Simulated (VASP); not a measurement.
NdBi2S3:

```
CELL_PARAMETERS angstrom
4.63925 0.00000 0.00000
-2.31962 4.01771 0.00000
0.00000 0.00000 10.33806
ATOMIC_POSITIONS crystal
Nd 0.00000 0.00000 0.50000
Bi 0.66667 0.33333 0.75227
Bi 0.66667 0.33333 0.24773
S 0.00000 0.00000 0.00000
S 0.33333 0.66667 0.50000
S 0.33333 0.66667 0.00000
```

The cell was generated, and may not be a known phase.

| Quantity | Value |
| --- | --- |
| Program | VASP 6.6.1 |
| Task | relaxation of cell and atoms |
| Functional | PBE |
| Potentials or basis | VASP PAW PBE potentials, release 64 (Nd_3, Bi_d, S), 4f in core |
| Cutoff | 500 eV |
| k mesh | 4 × 4 × 2 |
| Occupations | gaussian, width 0.2 eV |
| Spin | no spin polarisation |

At the start: pressure -4.5 GPa; volume 32.12 Å³/atom.

**Question.** Where does the relaxation end?

**Answer.** Over 24 steps the energy falls by 333.3 meV/atom and the volume is 25.69 Å³/atom (-20.0 %); space group P-6m2 (No. 187, to 0.1 Å) before and after.

The path:
| step | energy change (eV) | largest force (eV/Å) | pressure (GPa) | volume (Å³) |
| --- | --- | --- | --- | --- |
| 1 | 0.0000 | 0.4233 | -4.48 | 192.69 |
| 2 | -0.3983 | 0.5821 | 0.04 | 168.72 |
| 3 | -0.3988 | 0.5871 | 0.24 | 167.98 |
| 4 | -0.5822 | 0.7144 | 0.43 | 163.42 |
| 5 | -1.0901 | 0.7876 | 2.78 | 149.00 |
| 6 | 0.6255 | 3.3235 | 25.47 | 116.60 |
| 7 | -1.0623 | 0.9133 | 3.67 | 145.86 |
| 8 | -1.1633 | 0.7340 | 9.41 | 131.71 |
| 9 | -1.2102 | 0.8038 | 9.26 | 131.62 |
| 10 | -1.3145 | 0.8734 | 9.08 | 131.26 |
| 11 | -1.1254 | 0.6621 | 10.45 | 130.14 |
| 12 | -1.3271 | 0.7066 | 9.13 | 131.05 |
| 13 | -1.4140 | 0.7408 | 7.99 | 132.63 |
| 14 | -1.6150 | 0.8353 | 4.89 | 137.42 |
| 15 | -1.7794 | 0.9919 | -0.03 | 147.36 |
| 16 | -1.7804 | 1.0024 | -0.35 | 148.15 |
| 17 | -1.8008 | 0.9617 | -0.33 | 148.28 |
| 18 | -1.8572 | 0.8145 | -0.23 | 148.67 |
| 19 | -1.9419 | 0.4146 | 0.12 | 149.43 |
| 20 | -1.9328 | 1.0445 | 1.63 | 150.92 |
| 21 | -1.9735 | 0.0873 | 0.64 | 150.06 |
| 22 | -1.9742 | 0.1948 | 0.74 | 150.18 |
| 23 | -1.9955 | 0.0583 | 0.11 | 152.35 |
| 24 | -2.0000 | 0.0456 | -0.36 | 154.16 |

Final structure:
```yaml
crystal:
  lattice:
    - [4.85496, 0.00000, 0.00000]
    - [-2.42748, 4.20452, 0.00000]
    - [0.00000, 0.00000, 7.55215]
  atoms:
    - { symbol: Nd, position: [0.00000, 0.00000, 0.50000] }
    - { symbol: Bi, position: [0.66667, 0.33333, 0.80847] }
    - { symbol: Bi, position: [0.66667, 0.33333, 0.19153] }
    - { symbol: S, position: [0.00000, 0.00000, 0.00000] }
    - { symbol: S, position: [0.33333, 0.66667, 0.50000] }
    - { symbol: S, position: [0.33333, 0.66667, 0.00000] }
```

Caveat: the k points lie up to 0.42 Å⁻¹ apart in the final cell, too coarse for converged energies and pressures of a metal; the volume moved by over 15 % at a fixed basis, so the end points are rough; an odd number of electrons without spin polarisation forces a metal; a magnetic or distorted state may lie lower; the run has no spin polarisation; the relaxation stopped at a loose force limit of 0.08 eV/Å, so its end isn't a converged minimum.

The PBE cell relaxation behind this (6 atoms in its input) needed 29 min of wall time on one MPI rank of Intel Xeon 6975P-C (Granite Rapids). Command: `mpirun -np 1 vasp_std > vasp.out`. The host was shared with other jobs, which can slow a run.
